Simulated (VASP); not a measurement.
Input of a VASP 6.6.1 run:

The input INCAR:

```
SYSTEM = Au
PREC     = Accurate       ! precision mode
ENCUT    = 500            ! plane-wave cutoff, eV
EDIFF    = 1E-6           ! SCF threshold, eV
ISMEAR   = 0              ! smearing method
SIGMA    = 0.15           ! smearing width, eV
LREAL    = .FALSE.        ! projectors in reciprocal space
LASPH    = .TRUE.         ! aspherical terms in the spheres
NELM     = 120            ! most SCF steps
ALGO     = Normal         ! electronic algorithm
ISIF     = 2              ! what is computed and relaxed
LWAVE    = .FALSE.        ! write WAVECAR
LCHARG   = .FALSE.        ! write CHGCAR
GGA      = PS             ! functional
NBANDS   = 30             ! bands
GGA_COMPAT= .FALSE.
```

File KPOINTS:

```
Automatic mesh
0
G
  8 8 8
  0 0 0
```

The input POSCAR:

```
Au
1.0
    4.0712995319     -0.0239102034     -0.0433937359
    0.0239102034     -4.1013466590      0.0304049664
    0.0433937359      0.0304049664     -4.1220391985
Au
4
Direct
    0.0814180357      0.5506001669      0.5437830125
    0.4323988950     -0.0594419173      0.5335271955
    0.5156819990      0.5488917551     -0.0601967612
   -0.0294989298     -0.0400500047     -0.0171134468
```

Potentials or basis: VASP PAW PBE potentials, release 64 (Au).

Command:

```console
$ cat potpaw_PBE.64/Au/POTCAR > POTCAR
$ mpirun -np 1 vasp_std > vasp.out
```

(1) What does it give for the largest force?

(2) Predict the band gap on the k mesh.

Answers

(1) 15.660 eV/Å.

(2) zero (bands 22 and 23 overlap by 1.70 eV).

Caveat: the cell differs from its parent crystal (atoms moved at random and the cell strained at random); the PAW data sets were made with another functional, which shifts forces and pressure a little; spin-orbit coupling is left out, which moves the levels of the heavy elements.

The PBEsol single point behind this (4 atoms in its input) took 8.3 min of wall time on one MPI rank of virtual AMD Turin. The host was shared, so the time is rough.
